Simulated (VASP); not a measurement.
Ag: single point with PBE+D4

Crystal: Ag.

```xyz
1
Lattice="0.0000 2.0427 2.0427 2.0427 0.0000 2.0427 2.0427 2.0427 0.0000" Properties=species:S:1:pos:R:3 pbc="T T T"
Ag    0.0000    0.0000    0.0000
```

| Property | Result |
| --- | --- |
| Program | VASP 6.6.1 |
| Task | single point |
| Functional | PBE |
| Dispersion | D4 |
| Potentials or basis | VASP PAW PBE potentials, release 64 (Ag) |
| Cutoff | 500 eV |
| k mesh | 12 × 12 × 12 |
| Occupations | methfessel-paxton, width 0.15 eV |
| Spin | no spin polarisation |

```
Pressure                   : -0.2 GPa
Band gap on the k mesh     : zero (an odd number of electrons rules out a gap without spin polarisation)
Dispersion energy per atom : -0.568 eV
```

Levels at points of the mesh, in eV from the Fermi level:
```
           k point  band 3  band 4  band 5  band 6  band 7  band 8  band 9  band 10
(0.00, 0.00, 0.00)   -4.75   -4.75   -3.71   -3.71   16.08   19.66   19.66    19.66
(0.50, 0.00, 0.00)   -4.77   -2.92   -2.92   -0.34    3.66   15.31   17.93    17.93
(0.50, 0.50, 0.00)   -2.95   -2.71   -2.71    1.66    6.80   10.72   10.72    17.24
```

Run time: 6.6 s on 1 thread of Intel Xeon 8481C, with other jobs on the host, peak memory 0.14 GiB.
